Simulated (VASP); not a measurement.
# Sr2AlO (P-1) in VASP: relaxation of cell and atoms with PBE

Aim: the relaxation of cell and atoms of Sr2AlO with PBE.

Everything below comes from runs of VASP 6.6.1. Logs are shortened: lines on timing, memory, paths and dates and some standing lists are left out, and cuts for length are marked.

## (1) The cell of the first run

The typed cell holds 4 atoms: a = 3.741 Å, b = 4.992 Å, c = 5.161 Å, α = 86.89°, β = 75.24°, γ = 85.62°.

## (2) Relaxation of cell and atoms, PBE

File INCAR:

```
  ALGO = Normal
  EDIFF = 1E-7
  EDIFFG = -0.08
  ENCUT = 600
  GGA = PE
  GGA_COMPAT = False
  IBRION = 2
  ISIF = 3
  ISMEAR = 0
  LASPH = True
  LCHARG = False
  LREAL = False
  LWAVE = False
  NELM = 120
  NELMIN = 4
  NSW = 36
  PREC = Accurate
  SIGMA = 0.2
```

File KPOINTS:

```
k-points
0
Gamma
  5 4 4
```

File POSCAR:

```
Sr2AlO
1.0
    3.7409429400      0.0000000000      0.0000000000
    0.3812418200      4.9777017900      0.0000000000
    1.3152559500      0.1804902100      4.9875449000
Sr Al O
2 1 1
Direct
    0.3459680400      0.8196377400      0.1667206300
    0.6540319600      0.1803622600      0.8332793700
    0.0000000000      0.5000000000      0.0000000000
    0.0000000000      0.5000000000      0.5000000000
```

Potentials or basis: VASP PAW PBE potentials, release 64 (Sr_sv, Al, O).

Run with:

```bash
> cat potpaw_PBE.64/Sr_sv/POTCAR potpaw_PBE.64/Al/POTCAR potpaw_PBE.64/O/POTCAR > POTCAR
> mpirun -np 1 vasp_std > vasp.out
```

OUTCAR:

```text
EDIFF = 1E-7
   EDIFFG = -0.08
   ENCUT = 600
   GGA = PE
   IBRION = 2
   ISIF = 3
   ISMEAR = 0
   LASPH = True
   LREAL = False
   NELM = 120
   NELMIN = 4
   NSW = 36
   PREC = Accurate

 ion  position               nearest neighbor table
   1  0.346  0.820  0.167-   3 2.45   4 2.46   2 2.55   3 2.78   2 3.67   3 3.68   2 3.76   2 4.15
                             2 4.41   2 4.86   2 4.90   2 4.92
   2  0.654  0.180  0.833-   3 2.45   4 2.46   1 2.55   3 2.78   1 3.67   3 3.68   1 3.76   1 4.15
                             1 4.41   1 4.86   1 4.90   1 4.92
   3  0.000  0.500  0.000-   1 2.45   2 2.45   4 2.58   4 2.58   2 2.78   1 2.78   1 3.68   2 3.68

   4  0.000  0.500  0.500-   1 2.46   2 2.46   3 2.58   3 2.58

 -----------------------------------------------------------------------------
|                                                                             |
|           W    W    AA    RRRRR   N    N  II  N    N   GGGG   !!!           |
|           W    W   A  A   R    R  NN   N  II  NN   N  G    G  !!!           |
|           W    W  A    A  R    R  N N  N  II  N N  N  G       !!!           |
|           W WW W  AAAAAA  RRRRR   N  N N  II  N  N N  G  GGG   !            |
|           WW  WW  A    A  R   R   N   NN  II  N   NN  G    G                |
|           W    W  A    A  R    R  N    N  II  N    N   GGGG   !!!           |
|                                                                             |
|     The distance between some ions is very small. Please check the          |
|     nearest-neighbor list in the OUTCAR file.                               |
|     I HOPE YOU KNOW WHAT YOU ARE DOING!                                     |
|                                                                             |
 -----------------------------------------------------------------------------

  LATTYP: Found a triclinic cell.
 ALAT       =     3.7409429400
 B/A-ratio  =     1.4833336185
 C/A-ratio  =     1.3344977894
 COS(alpha) =     0.0009510653
 COS(beta)  =     0.0763662722
 COS(gamma) =     0.4371342498

  Lattice vectors:

 A1 = (   3.7409429400,   0.0000000000,   0.0000000000)
 A2 = (   2.4256869900,  -0.1804902100,  -4.9875449000)
 A3 = (   0.3812418200,   4.9777017900,   0.0000000000)

Analysis of symmetry for initial positions (statically):
=====================================================================
 Subroutine PRICEL returns:
 Original cell was already a primitive cell.

 Routine SETGRP: Setting up the symmetry group for a
 triclinic supercell.

 Subroutine GETGRP returns: Found  2 space group operations
 (whereof  2 operations were pure point group operations)
 out of a pool of  2 trial point group operations.

The static configuration has the point symmetry S_2 .

Analysis of symmetry for dynamics (positions and initial velocities):
=====================================================================
 Subroutine PRICEL returns:
 Original cell was already a primitive cell.

 Routine SETGRP: Setting up the symmetry group for a
 triclinic supercell.

 Subroutine GETGRP returns: Found  2 space group operations
 (whereof  2 operations were pure point group operations)
 out of a pool of  2 trial point group operations.

The dynamic configuration has the point symmetry S_2 .

 Subroutine INISYM returns: Found  2 space group operations
 (whereof  2 operations are pure point group operations),
 and found     1 'primitive' translations

----------------------------------------------------------------------------------------

                                     Primitive cell

  volume of cell :      92.8746

  direct lattice vectors                    reciprocal lattice vectors
     3.740942940  0.000000000  0.000000000     0.267312284 -0.020473428 -0.069751516
     0.381241820  4.977701790  0.000000000     0.000000000  0.200895924 -0.007270059
     1.315255950  0.180490210  4.987544900     0.000000000  0.000000000  0.200499448

  length of vectors
     3.740942940  4.992280084  5.161209070     0.277020382  0.201027426  0.200499448

  position of ions in fractional coordinates (direct lattice)
     0.345968040  0.819637740  0.166720630
     0.654031960  0.180362260  0.833279370
     0.000000000  0.500000000  0.000000000
     1.000000000  0.500000000  0.500000000

  ion indices of the primitive-cell ions
   primitive index   ion index
                 1           1
                 2           2
                 3           3
                 4           4

----------------------------------------------------------------------------------------

 KPOINTS: k-points

Automatic generation of k-mesh.
 Grid dimensions read from file:
 generate k-points for:    5    4    4

 Generating k-lattice:

  Cartesian coordinates                     Fractional coordinates (reciprocal lattice)
     0.053462457 -0.004094686 -0.013950303     0.200000000  0.000000000  0.000000000
     0.000000000  0.050223981 -0.001817515     0.000000000  0.250000000  0.000000000
     0.000000000  0.000000000  0.050124862     0.000000000  0.000000000  0.250000000

  Length of vectors
     0.055404076  0.050256856  0.050124862

  Shift w.r.t. Gamma in fractional coordinates (k-lattice)
     0.000000000  0.000000000  0.000000000

 Subroutine IBZKPT returns following result:
 ===========================================

 Found     42 irreducible k-points:

 Following reciprocal coordinates:
            Coordinates               Weight
  0.000000  0.000000  0.000000      1.000000
  0.200000  0.000000  0.000000      2.000000
  0.400000  0.000000  0.000000      2.000000
  0.000000  0.250000  0.000000      2.000000
  0.200000  0.250000  0.000000      2.000000
  0.400000  0.250000  0.000000      2.000000
[... 16 lines left out ...]
  0.200000  0.500000  0.250000      2.000000
  0.400000  0.500000  0.250000      2.000000
 [... further k-points ...]
   k-points           NKPTS =     42   k-points in BZ     NKDIM =     42   number of bands    NBANDS=     18
   number of dos      NEDOS =    301   number of ions     NIONS =      4
   total plane-waves  NPLWV =  50400
   dimension x,y,z NGX =    30 NGY =   40 NGZ =   42
   dimension x,y,z NGXF=    60 NGYF=   80 NGZF=   84
   ions per type =               2   1   1
   NGX,Y,Z   is equivalent  to a cutoff of  13.33, 13.32, 13.53 a.u.
   NGXF,Y,Z  is equivalent  to a cutoff of  26.66, 26.64, 27.06 a.u.
 SYSTEM =  unknown system
   PREC   = accura    normal or accurate (medium, high low for compatibility)
   ISTART =      0    job   : 0-new  1-cont  2-samecut
   ICHARG =      2    charge: 1-file 2-atom 10-const
   ISPIN  =      1    spin polarized calculation?
   LNONCOLLINEAR =      F non collinear calculations
   LSORBIT =      F    spin-orbit coupling
   LASPH  =      T    aspherical Exc in radial PAW
   ENCUT  =  600.0 eV  44.10 Ry    6.64 a.u.   7.47  9.97 10.31*2*pi/ulx,y,z
   NELM   =    120;   NELMIN=  4; NELMDL= -5     # of ELM steps
   EDIFF  = 0.1E-06   stopping-criterion for ELM
   LREAL  =      F    real-space projection
   EDIFFG = -.8E-01   stopping-criterion for IOM
   NSW    =     36    number of steps for IOM
   IBRION =      2    ionic relax: 0-MD 1-quasi-New 2-CG
   NFREE  =      1    steps in history (QN), initial steepest desc. (CG)
   ISIF   =      3    stress and relaxation
   ISYM   =      2    0-nonsym 1-usesym 2-fastsym
   POTIM  = 0.5000    time-step for ionic-motion
   TEBEG  =    0.0;   TEEND  =   0.0 temperature during run
   PSTRESS=    0.0 pullay stress
   NELECT =      29.0000    total number of electrons
   NUPDOWN=      -1.0000    fix difference up-down
   EMIN   =  10.00;   EMAX   =-10.00  energy-range for DOS
   EFERMI =   0.00;   METHOD = LEGACY
   ISMEAR =     0;   SIGMA  =   0.20  broadening in eV -4-tet -1-fermi 0-gaus
   EFERMI_NEDOS =   21; number of points for ismear=-14 and -15
   IALGO  =     38    algorithm
   IMIX   =      4    mixing-type and parameters
     AMIX     =   0.40;   BMIX     =  1.00
     AMIX_MAG =   1.60;   BMIX_MAG =  1.00
  volume/ion in A,a.u.               =      23.22       156.69
  Fermi-wavevector in a.u.,A,eV,Ry     =   1.110645  2.098815 16.783224  1.233532
  Thomas-Fermi vector in A             =   2.247199
   LORBIT       =      0    0 simple, 1 ext, 2 COOP (PROOUT), +10 PAW based schemes
   GGA     = PE    functional components
   LHFCALC =     F    Hartree Fock is set to
   AEXX    =    0.0000 exact exchange contribution
   IVDW    =     0    specifies the selected vdW correction
   LEPSILON=     F    determine dielectric tensor
   LRPA    =     F    only Hartree local field effects (RPA)
 conjugate gradient relaxation of ions
 non-spin polarized calculation
 Gauss-broadening in eV      SIGMA  =   0.20
  energy-cutoff  :      600.00
  volume of cell :       92.87
 maximum number of plane-waves:      3121
 NGX is ok and might be reduce to    30
   NGX = 15   NGY = 19   NGZ = 21

--------------------------------------- Ionic step        1  -------------------------------------------

 number of electron      29.0000000 magnetization

 Free energy of the ion-electron system (eV)
  ---------------------------------------------------
  ext. energy  EPLUGINS =         0.00000000
  ---------------------------------------------------
  free energy    TOTEN  =        -9.08510502 eV

  energy without entropy =       -9.01771314  energy(sigma->0) =       -9.05140908

------------------------ aborting loop because EDIFF is reached ----------------------------------------

  FORCE on cell =-STRESS in cart. coord.  units (eV):
  Direction    XX          YY          ZZ          XY          YZ          ZX
  --------------------------------------------------------------------------------------
  -------------------------------------------------------------------------------------
  Total       16.5654449     12.8694379      3.0526740      6.4826123      5.7993346      0.3443364
  in kB      285.7701813    222.0104326     52.6616221    111.8314237    100.0442132      5.9401404
  external PRESSURE =     186.8140786 kB  Pullay stress =       0.0000000 kB
[... 95 lines left out ...]
  FREE ENERGIE OF THE ION-ELECTRON SYSTEM (eV)
  ---------------------------------------------------
  free  energy   TOTEN  =       -13.7099525962 eV

  energy  without entropy=      -13.6627196137  energy(sigma->0) =      -13.68633610

 E-fermi :   4.0485     XC(G=0):  -9.1787

 val. band max:        3.9485847972   @ k =   0.2000   0.2500   0.5000
 cond. band min:       4.0900709974   @ k =   0.0000   0.0000   0.0000
 fundamental gap:      0.1414862001
 Fermi energy:         4.0485412569

 k-point     1 :       0.0000    0.0000    0.0000
  band No.  band energies     occupation
      1     -31.7664      2.00000
      2     -31.6129      2.00000
      3     -15.6474      2.00000
      4     -13.8244      2.00000
      5     -13.6672      2.00000
      6     -13.6377      2.00000
[... 481 lines left out ...]
      5     -13.8822      2.00000
      6     -13.7695      2.00000
[... 10 lines left out ...]
     17       4.8974      0.00000
     18       6.4683      0.00000

 [... further k-points ...]

[... ionic steps 4 to 21 ...]

--------------------------------------- Ionic step       22  -------------------------------------------

 number of electron      28.9999988 magnetization

------------------------ aborting loop because EDIFF is reached ----------------------------------------
[... 71 lines left out ...]
--------------------------------------- Ionic step       24  -------------------------------------------

 number of electron      28.9999990 magnetization

 Free energy of the ion-electron system (eV)
  ---------------------------------------------------
  ext. energy  EPLUGINS =         0.00000000
  ---------------------------------------------------
  free energy    TOTEN  =       -16.42874581 eV

  energy without entropy =      -16.39154408  energy(sigma->0) =      -16.41014494

 E-fermi :   3.2688     XC(G=0):  -8.7971

 val. band max:        3.2292665838   @ k =   0.2000   0.2500   0.2500
 cond. band min:       3.3279689176   @ k =   0.0000   0.0000   0.2500
 fundamental gap:      0.0987023338
 Fermi energy:         3.2687600133

 k-point     1 :       0.0000    0.0000    0.0000
  band No.  band energies     occupation
      1     -32.2892      2.00000
      2     -32.2373      2.00000
      3     -16.1505      2.00000
      4     -14.2172      2.00000
      5     -14.2088      2.00000
      6     -14.2055      2.00000
[... 481 lines left out ...]
      5     -14.4668      2.00000
      6     -14.2765      2.00000
[... 10 lines left out ...]
     17       4.5530      0.00000
     18       6.2389      0.00000

 [... further k-points ...]

------------------------ aborting loop because EDIFF is reached ----------------------------------------

  FORCE on cell =-STRESS in cart. coord.  units (eV):
  Direction    XX          YY          ZZ          XY          YZ          ZX
  --------------------------------------------------------------------------------------
  -------------------------------------------------------------------------------------
  Total        0.1119334     -0.0604058      0.0906349     -0.0753296      0.0535133      0.0919948
  in kB        1.7183938     -0.9273459      1.3914205     -1.1564542      0.8215324      1.4122973
  external PRESSURE =       0.7274895 kB  Pullay stress =       0.0000000 kB
[... 19 lines left out ...]
  FREE ENERGIE OF THE ION-ELECTRON SYSTEM (eV)
  ---------------------------------------------------
  free  energy   TOTEN  =       -16.4287458088 eV

  energy  without entropy=      -16.3915440758  energy(sigma->0) =      -16.41014494

 reached required accuracy - stopping structural energy minimisation
```

Wall time 19 min (1 thread of Intel Xeon Platinum 8559C (Emerald Rapids), shared host); peak memory 0.3 GiB.

Results:

```
Free energy                            : -16.4287 eV
Relaxed volume                         : 26.09 Å³/atom
Relaxed cell                           : a = 3.837 Å, b = 7.016 Å, c = 4.172 Å, α = 74.18°, β = 90.39°, γ = 75.68°
Space group after relaxing (to 0.05 Å) : P-1 (No. 2)
Energy gained by relaxing              : 1835.9 meV/atom
Ionic steps                            : 24
Pressure after relaxing                : 0.1 GPa
Largest force after relaxing           : 0.060 eV/Å
```

Forces in eV/Å, atoms in the order of the input:
```
Sr   0.005  0.049 -0.035
Sr  -0.005 -0.049  0.035
Al   0.000  0.000  0.000
O    0.000  0.000  0.000
```

The path:
| step | energy change (eV) | largest force (eV/Å) | pressure (GPa) | volume (Å³) |
| --- | --- | --- | --- | --- |
| 1 | 0.0000 | 6.3406 | 18.68 | 92.87 |
| 2 | -4.6202 | 2.8850 | -3.83 | 132.33 |
| 3 | -4.6248 | 2.8677 | -3.96 | 133.03 |
| 4 | -5.7318 | 1.3113 | -1.55 | 124.03 |
| 5 | -5.8800 | 0.7165 | 1.24 | 119.48 |
| 6 | -5.8831 | 0.6390 | 0.79 | 120.07 |
| 7 | -6.0866 | 0.4532 | -0.57 | 120.90 |
| 8 | -6.2217 | 0.1743 | -2.47 | 121.56 |
| 9 | -6.3685 | 0.4428 | -1.38 | 114.97 |
| 10 | -6.4841 | 0.9501 | 0.60 | 106.70 |
| 11 | -6.6823 | 0.8264 | 0.78 | 103.56 |
| 12 | -6.8956 | 0.1315 | 4.18 | 92.85 |
| 13 | -6.9412 | 0.4915 | 2.22 | 96.88 |
| 14 | -6.9486 | 0.3733 | 2.81 | 95.41 |
| 15 | -7.0567 | 0.4508 | 0.31 | 99.72 |
| 16 | -7.0717 | 0.6603 | -1.10 | 102.60 |
| 17 | -7.1454 | 0.5497 | -0.77 | 102.85 |
| 18 | -7.2144 | 0.3347 | -0.05 | 103.05 |
| 19 | -7.2191 | 0.2614 | 0.25 | 103.04 |
| 20 | -7.2913 | 0.1631 | 0.21 | 104.06 |
| 21 | -7.3243 | 0.2810 | 0.34 | 105.02 |
| 22 | -7.3371 | 0.0523 | -0.78 | 106.62 |
| 23 | -7.3375 | 0.0752 | -0.62 | 106.37 |
| 24 | -7.3436 | 0.0603 | 0.07 | 104.36 |

Final structure:
```xyz
4
Lattice="3.7141 0.6582 -0.7031 0.5693 6.9924 0.0801 0.5418 1.0509 4.0009" Properties=species:S:1:pos:R:3 pbc="T T T"
Sr    2.0209    5.9879    1.2899
Sr    2.8042    2.7136    2.0880
Al    0.2847    3.4962    0.0401
O     0.5556    4.0217    2.0405
```

Caveat: an odd number of electrons without spin polarisation forces a metal; a magnetic or distorted state may lie lower; the relaxation stopped at a loose force limit of 0.08 eV/Å, so its end isn't a converged minimum.
